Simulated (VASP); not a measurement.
# RuPt2 (P6_3/mmc) in VASP: single point with PBE+D3(BJ)+U

Aim: the single point of RuPt2 with PBE+D3(BJ)+U.

Program: VASP 6.6.1. These are calculated values, not measurements. Logs are shortened: lines on timing, memory, paths and dates and some standing lists are left out, and cuts for length are marked.

**1. The cell of the first run**

It takes space group P6_3/mmc (No. 194, hexagonal). The conventional cell has a = 2.689 Å, b = 2.689 Å, c = 13.109 Å, α = 90.00°, β = 90.00°, γ = 120.00°. Within 3.5 Å of Ru (site symmetry -6m2) lie 6 Pt at 2.64 Å and 6 Ru at 2.69 Å. Within 3.5 Å of Pt (site symmetry 3m) lie 3 Ru at 2.64 Å and 9 Pt at 2.69 to 2.76 Å.

**2. Single point, PBE+D3(BJ)+U**

The input, INCAR:

```
ALGO     = Normal         # electronic algorithm
EDIFF    = 1E-6           # SCF threshold, eV
ENCUT    = 500            # plane-wave cutoff, eV
GGA      = PE             # functional
GGA_COMPAT= F            
ISIF     = 2              # what is computed and relaxed
ISMEAR   = 0              # smearing method
IVDW     = 12             # dispersion correction
LASPH    = T              # aspherical terms in the spheres
LCHARG   = F              # write CHGCAR
LDAU     = T              # DFT+U
LDAUJ    = 0 0          
LDAUL    = 2 -1           # shell
LDAUPRINT= 1            
LDAUTYPE = 2            
LDAUU    = 4 0            # U, eV
LMAXMIX  = 4              # l up to which the mixer works
LREAL    = F              # projectors in reciprocal space
LWAVE    = F              # write WAVECAR
NBANDS   = 43             # bands
NELM     = 200            # most SCF steps
PREC     = Accurate       # precision mode
SIGMA    = 0.1            # smearing width, eV
```

The input, KPOINTS:

```
k-points
0
Gamma
  18 18 4
```

The input, POSCAR:

```
RuPt2
1.0
    2.6892365397      0.0000000000      0.0000000000
   -1.3446182698      2.3289471602      0.0000000000
    0.0000000000      0.0000000000     13.1094057547
Ru Pt
2 4
Direct
    0.0000000000      0.0000000000      0.2500000000
    0.0000000000      0.0000000000      0.7500000000
    0.3333333333      0.6666666667      0.0869428649
    0.6666666667      0.3333333333      0.5869428649
    0.3333333333      0.6666666667      0.4130571351
    0.6666666667      0.3333333333      0.9130571351
```

Potentials or basis: VASP PAW PBE potentials, release 64 (Ru_pv, Pt).

On the command line:

```bash
$ cat potpaw_PBE.64/Ru_pv/POTCAR potpaw_PBE.64/Pt/POTCAR > POTCAR
$ mpirun -np 1 vasp_std > vasp.out
```

OUTCAR:

```text
EDIFF = 1E-6
   ENCUT = 500
   GGA = PE
   ISIF = 2
   ISMEAR = 0
   IVDW = 12
   LASPH = T
   LREAL = F
   NELM = 200
   PREC = Accurate
 IVDW          = 12

 ion  position               nearest neighbor table
   1  0.000  0.000  0.250-   3 2.64   5 2.64   3 2.64   5 2.64   3 2.64   5 2.64
   2  0.000  0.000  0.750-   4 2.64   6 2.64   4 2.64   6 2.64   4 2.64   6 2.64
   3  0.333  0.667  0.087-   1 2.64   1 2.64   1 2.64   6 2.76   6 2.76   6 2.76
   4  0.667  0.333  0.587-   2 2.64   2 2.64   2 2.64   5 2.76   5 2.76   5 2.76
   5  0.333  0.667  0.413-   1 2.64   1 2.64   1 2.64   4 2.76   4 2.76   4 2.76
   6  0.667  0.333  0.913-   2 2.64   2 2.64   2 2.64   3 2.76   3 2.76   3 2.76

  LATTYP: Found a hexagonal cell.
 ALAT       =     2.6892365397
 C/A-ratio  =     4.8747685676

  Lattice vectors:

 A1 = (   2.6892365397,   0.0000000000,   0.0000000000)
 A2 = (  -1.3446182698,   2.3289471602,   0.0000000000)
 A3 = (   0.0000000000,   0.0000000000,  13.1094057547)

Analysis of symmetry for initial positions (statically):
=====================================================================
 Subroutine PRICEL returns:
 Original cell was already a primitive cell.

 Routine SETGRP: Setting up the symmetry group for a
 hexagonal supercell.

 Subroutine GETGRP returns: Found 24 space group operations
 (whereof 12 operations were pure point group operations)
 out of a pool of 24 trial point group operations.

The static configuration has the point symmetry D_3d.
 The point group associated with its full space group is D_6h.

Analysis of symmetry for dynamics (positions and initial velocities):
=====================================================================
 Subroutine PRICEL returns:
 Original cell was already a primitive cell.

 Routine SETGRP: Setting up the symmetry group for a
 hexagonal supercell.

 Subroutine GETGRP returns: Found 24 space group operations
 (whereof 12 operations were pure point group operations)
 out of a pool of 24 trial point group operations.

The dynamic configuration has the point symmetry D_3d.
 The point group associated with its full space group is D_6h.

 Subroutine INISYM returns: Found 24 space group operations
 (whereof 12 operations are pure point group operations),
 and found     1 'primitive' translations

----------------------------------------------------------------------------------------

                                     Primitive cell

  volume of cell :      82.1054

  direct lattice vectors                    reciprocal lattice vectors
     2.689236540  0.000000000  0.000000000     0.371852749  0.214689285  0.000000000
    -1.344618270  2.328947160  0.000000000     0.000000000  0.429378569  0.000000000
     0.000000000  0.000000000 13.109405755     0.000000000  0.000000000  0.076281108

  length of vectors
     2.689236540  2.689236540 13.109405755     0.429378569  0.429378569  0.076281108

  position of ions in fractional coordinates (direct lattice)
     0.000000000  0.000000000  0.250000000
     0.000000000  0.000000000  0.750000000
     0.333333333  0.666666667  0.086942865
     0.666666667  0.333333333  0.586942865
     0.333333333  0.666666667  0.413057135
     0.666666667  0.333333333  0.913057135

  ion indices of the primitive-cell ions
   primitive index   ion index
                 1           1
                 2           2
                 3           3
                 4           4
                 5           5
                 6           6

----------------------------------------------------------------------------------------

 KPOINTS: k-points

Automatic generation of k-mesh.
 Grid dimensions read from file:
 generate k-points for:   18   18    4

 Generating k-lattice:

  Cartesian coordinates                     Fractional coordinates (reciprocal lattice)
[... 75 lines left out ...]
   ISMEAR =     0;   SIGMA  =   0.10  broadening in eV -4-tet -1-fermi 0-gaus
   EFERMI_NEDOS =   21; number of points for ismear=-14 and -15
   IALGO  =     38    algorithm
   IMIX   =      4    mixing-type and parameters
     AMIX     =   0.40;   BMIX     =  1.00
     AMIX_MAG =   1.60;   BMIX_MAG =  1.00
  volume/ion in A,a.u.               =      13.68        92.35
  Fermi-wavevector in a.u.,A,eV,Ry     =   1.537401  2.905267 32.158769  2.363603
  Thomas-Fermi vector in A             =   2.643915
   LORBIT       =      0    0 simple, 1 ext, 2 COOP (PROOUT), +10 PAW based schemes
 LDA+U is selected, type is set to LDAUTYPE =  2
   angular momentum for each species LDAUL =     2   -1
   U (eV)           for each species LDAUU =   4.0  0.0
   J (eV)           for each species LDAUJ =   0.0  0.0
   GGA     = PE    functional components
   LHFCALC =     F    Hartree Fock is set to
   AEXX    =    0.0000 exact exchange contribution
   IVDW    =    12    specifies the selected vdW correction
   LEPSILON=     F    determine dielectric tensor
   LRPA    =     F    only Hartree local field effects (RPA)
 non-spin polarized calculation
 Gauss-broadening in eV      SIGMA  =   0.10
  energy-cutoff  :      500.00
  volume of cell :       82.11
 maximum number of plane-waves:      2127
 NGX is ok and might be reduce to    20

atom =   1  type =  1  l = 2

 onsite density matrix

spin component  1

  0.6364  0.0000 -0.0000 -0.0000  0.0000
  0.0000  0.5813 -0.0000  0.0000 -0.0000
 -0.0000 -0.0000  0.6209  0.0000  0.0000
 -0.0000  0.0000  0.0000  0.5813 -0.0000
  0.0000 -0.0000  0.0000 -0.0000  0.6364

spin component  2

  0.6364  0.0000 -0.0000 -0.0000  0.0000
  0.0000  0.5813 -0.0000  0.0000 -0.0000
 -0.0000 -0.0000  0.6209  0.0000  0.0000
 -0.0000  0.0000  0.0000  0.5813 -0.0000
  0.0000 -0.0000  0.0000 -0.0000  0.6364

 occupancies and eigenvectors

  o =  0.5813  v =  0.0000 -0.4651 -0.0000  0.8852 -0.0000  0.0000  0.0000  0.0000  0.0000  0.0000      0.0000  0.0000  0.0000  0.0000  0.0000  0.0000  0.0000  0.0000  0.0000  0.0000
  o =  0.5813  v =  0.0000  0.0000  0.0000  0.0000  0.0000  0.0000 -0.4651 -0.0000  0.8852 -0.0000      0.0000  0.0000  0.0000  0.0000  0.0000  0.0000  0.0000  0.0000  0.0000  0.0000
  o =  0.5813  v = -0.0000  0.8852  0.0000  0.4651  0.0000  0.0000  0.0000  0.0000  0.0000  0.0000      0.0000  0.0000  0.0000  0.0000  0.0000  0.0000  0.0000  0.0000  0.0000  0.0000
  o =  0.5813  v =  0.0000  0.0000  0.0000  0.0000  0.0000 -0.0000  0.8852  0.0000  0.4651  0.0000      0.0000  0.0000  0.0000  0.0000  0.0000  0.0000  0.0000  0.0000  0.0000  0.0000
  o =  0.6209  v =  0.0000  0.0000  0.0000  0.0000  0.0000  0.0000 -0.0000  1.0000  0.0000 -0.0000      0.0000  0.0000  0.0000  0.0000  0.0000  0.0000  0.0000  0.0000  0.0000  0.0000
  o =  0.6209  v =  0.0000 -0.0000  1.0000  0.0000 -0.0000  0.0000  0.0000  0.0000  0.0000  0.0000      0.0000  0.0000  0.0000  0.0000  0.0000  0.0000  0.0000  0.0000  0.0000  0.0000
  o =  0.6364  v =  0.9995  0.0000 -0.0000  0.0000 -0.0308  0.0000  0.0000  0.0000  0.0000  0.0000      0.0000  0.0000  0.0000  0.0000  0.0000  0.0000  0.0000  0.0000  0.0000  0.0000
  o =  0.6364  v =  0.0000  0.0000  0.0000  0.0000  0.0000  0.9995  0.0000 -0.0000  0.0000 -0.0308      0.0000  0.0000  0.0000  0.0000  0.0000  0.0000  0.0000  0.0000  0.0000  0.0000
  o =  0.6364  v =  0.0308 -0.0000  0.0000 -0.0000  0.9995  0.0000  0.0000  0.0000  0.0000  0.0000      0.0000  0.0000  0.0000  0.0000  0.0000  0.0000  0.0000  0.0000  0.0000  0.0000
  o =  0.6364  v =  0.0000  0.0000  0.0000  0.0000  0.0000  0.0308 -0.0000  0.0000 -0.0000  0.9995      0.0000  0.0000  0.0000  0.0000  0.0000  0.0000  0.0000  0.0000  0.0000  0.0000

atom =   2  type =  1  l = 2

 onsite density matrix

spin component  1

  0.6364 -0.0000 -0.0000 -0.0000  0.0000
 -0.0000  0.5813  0.0000  0.0000 -0.0000
 -0.0000  0.0000  0.6209 -0.0000  0.0000
 -0.0000  0.0000 -0.0000  0.5813 -0.0000
  0.0000 -0.0000  0.0000 -0.0000  0.6364

spin component  2

  0.6364 -0.0000 -0.0000 -0.0000  0.0000
 -0.0000  0.5813  0.0000  0.0000 -0.0000
 -0.0000  0.0000  0.6209 -0.0000  0.0000
 -0.0000  0.0000 -0.0000  0.5813 -0.0000
  0.0000 -0.0000  0.0000 -0.0000  0.6364

 occupancies and eigenvectors

  o =  0.5813  v =  0.0000 -0.4652 -0.0000  0.8852 -0.0000  0.0000  0.0000  0.0000  0.0000  0.0000      0.0000  0.0000  0.0000  0.0000  0.0000  0.0000  0.0000  0.0000  0.0000  0.0000
  o =  0.5813  v =  0.0000  0.0000  0.0000  0.0000  0.0000  0.0000 -0.4652 -0.0000  0.8852 -0.0000      0.0000  0.0000  0.0000  0.0000  0.0000  0.0000  0.0000  0.0000  0.0000  0.0000
  o =  0.5813  v =  0.0000  0.8852  0.0000  0.4652  0.0000  0.0000  0.0000  0.0000  0.0000  0.0000      0.0000  0.0000  0.0000  0.0000  0.0000  0.0000  0.0000  0.0000  0.0000  0.0000
  o =  0.5813  v =  0.0000  0.0000  0.0000  0.0000  0.0000  0.0000  0.8852  0.0000  0.4652  0.0000      0.0000  0.0000  0.0000  0.0000  0.0000  0.0000  0.0000  0.0000  0.0000  0.0000
  o =  0.6209  v =  0.0000  0.0000  0.0000  0.0000  0.0000  0.0000 -0.0000  1.0000 -0.0000 -0.0000      0.0000  0.0000  0.0000  0.0000  0.0000  0.0000  0.0000  0.0000  0.0000  0.0000
  o =  0.6209  v =  0.0000 -0.0000  1.0000 -0.0000 -0.0000  0.0000  0.0000  0.0000  0.0000  0.0000      0.0000  0.0000  0.0000  0.0000  0.0000  0.0000  0.0000  0.0000  0.0000  0.0000
  o =  0.6364  v =  0.0000  0.0000  0.0000  0.0000  0.0000 -0.9995 -0.0000  0.0000  0.0000  0.0315      0.0000  0.0000  0.0000  0.0000  0.0000  0.0000  0.0000  0.0000  0.0000  0.0000
  o =  0.6364  v = -0.9995 -0.0000  0.0000  0.0000  0.0315  0.0000  0.0000  0.0000  0.0000  0.0000      0.0000  0.0000  0.0000  0.0000  0.0000  0.0000  0.0000  0.0000  0.0000  0.0000
  o =  0.6364  v =  0.0315 -0.0000  0.0000 -0.0000  0.9995  0.0000  0.0000  0.0000  0.0000  0.0000      0.0000  0.0000  0.0000  0.0000  0.0000  0.0000  0.0000  0.0000  0.0000  0.0000
  o =  0.6364  v =  0.0000  0.0000  0.0000  0.0000  0.0000  0.0315 -0.0000  0.0000 -0.0000  0.9995      0.0000  0.0000  0.0000  0.0000  0.0000  0.0000  0.0000  0.0000  0.0000  0.0000

 number of electron      68.0000001 magnetization

 Free energy of the ion-electron system (eV)
  ---------------------------------------------------
  ext. energy  EPLUGINS =         0.00000000
  ---------------------------------------------------
  free energy    TOTEN  =       -32.39306270 eV

  energy without entropy =      -32.36277888  energy(sigma->0) =      -32.37792079

 E-fermi :  13.1302     XC(G=0): -14.0710

 val. band max:       13.1287003493   @ k =   0.1667   0.1667   0.5000
 cond. band min:      13.1333040688   @ k =   0.3333   0.2778   0.2500
 fundamental gap:      0.0046037194
 Fermi energy:        13.1302349636

 k-point     1 :       0.0000    0.0000    0.0000
  band No.  band energies     occupation
      1     -29.8767      2.00000
      2     -29.8764      2.00000
      3     -29.2316      2.00000
      4     -29.2316      2.00000
      5     -29.2316      2.00000
      6     -29.2316      2.00000
[... 1093 lines left out ...]
     42      19.0840      0.00000
     43      19.8504      0.00000

 [... further k-points ...]

------------------------ aborting loop because EDIFF is reached ----------------------------------------

 Edisp (eV)   -4.65839

 E8    (eV) :    -2.1355

  FORCE on cell =-STRESS in cart. coord.  units (eV):
  Direction    XX          YY          ZZ          XY          YZ          ZX
  --------------------------------------------------------------------------------------
  -------------------------------------------------------------------------------------
  Total      10.11519    10.11519    10.34178     0.00000    -0.00000     0.00000
  in kB     197.38439   197.38439   201.80615     0.00000    -0.00000     0.00000
  external pressure =      198.86 kB  Pullay stress =        0.00 kB

 VOLUME and BASIS-vectors are now :
 -----------------------------------------------------------------------------
  energy-cutoff  :      500.00
  volume of cell :       82.11
      direct lattice vectors                 reciprocal lattice vectors
     2.689236540  0.000000000  0.000000000     0.371852749  0.214689285  0.000000000
    -1.344618270  2.328947160  0.000000000     0.000000000  0.429378569  0.000000000
     0.000000000  0.000000000 13.109405755     0.000000000  0.000000000  0.076281108

 POSITION                                       TOTAL-FORCE (eV/Angst)
 -----------------------------------------------------------------------------------
      0.00000      0.00000      3.27735        -0.000000      0.000000      0.000000
      0.00000      0.00000      9.83205        -0.000000      0.000000      0.000000
     -0.00000      1.55263      1.13977        -0.000000      0.000000      0.120220
      1.34462      0.77632      7.69447         0.000000      0.000000      0.120220
     -0.00000      1.55263      5.41493        -0.000000     -0.000000     -0.120220
      1.34462      0.77632     11.96964         0.000000     -0.000000     -0.120220
 -----------------------------------------------------------------------------------
    total drift:                                0.000000      0.000000      0.000000

  FREE ENERGIE OF THE ION-ELECTRON SYSTEM (eV)
  ---------------------------------------------------
  free  energy   TOTEN  =       -37.0514556398 eV

  energy  without entropy=      -37.0211718211  energy(sigma->0) =      -37.03631373
```

Run time: 9.6 min. Hardware: 1 thread of Intel Xeon 8259CL, shared host; peak memory 0.41 GiB.

Results:

```
Free energy                : -37.0515 eV
Pressure                   : 19.9 GPa
Largest force              : 0.120 eV/Å
Band gap on the k mesh     : zero (bands 34 and 35 overlap by 2.19 eV)
Dispersion energy per atom : -0.776 eV
```

Forces in eV/Å, atoms in the order of the input:
```
Ru   0.000  0.000  0.000
Ru   0.000  0.000  0.000
Pt   0.000  0.000  0.120
Pt   0.000  0.000  0.120
Pt   0.000  0.000 -0.120
Pt   0.000  0.000 -0.120
```

Stress tensor (GPa, compression positive):
```
19.74  0.00  0.00
 0.00 19.74  0.00
 0.00  0.00 20.18
```

Levels at points of the mesh, in eV from the Fermi level:
| k point | band 30 | band 31 | band 32 | band 33 | band 34 | band 35 | band 36 | band 37 | band 38 | band 39 |
| --- | --- | --- | --- | --- | --- | --- | --- | --- | --- | --- |
| (0.00, 0.00, 0.00) | -2.29 | -2.29 | -1.90 | -1.90 | -1.35 | -1.35 | -0.73 | -0.73 | -0.27 | 0.14 |
| (0.50, 0.00, 0.00) | -0.01 | 0.06 | 0.06 | 0.12 | 0.84 | 1.42 | 1.44 | 1.83 | 2.00 | 2.00 |
| (0.00, 0.00, 0.50) | -2.08 | -2.08 | -2.08 | -1.34 | -1.34 | -1.07 | -1.07 | -1.07 | -1.07 | 0.41 |
| (0.50, 0.00, 0.50) | 0.05 | 0.28 | 0.28 | 0.44 | 0.44 | 1.05 | 1.05 | 1.43 | 1.43 | 2.98 |

Eigenvalues of the final occupation matrices:
```csv
site,spin,trace,eigenvalues
site 1 d,1,3.06,0.58 0.58 0.62 0.64 0.64
site 1 d,2,3.06,0.58 0.58 0.62 0.64 0.64
site 2 d,1,3.06,0.58 0.58 0.62 0.64 0.64
site 2 d,2,3.06,0.58 0.58 0.62 0.64 0.64
```

Caveat: the cell stands under pressure; spin-orbit coupling is left out, which moves the levels of the heavy elements; U without spin polarisation on a metal has little footing; the U is typed as a test and isn't derived for this compound.
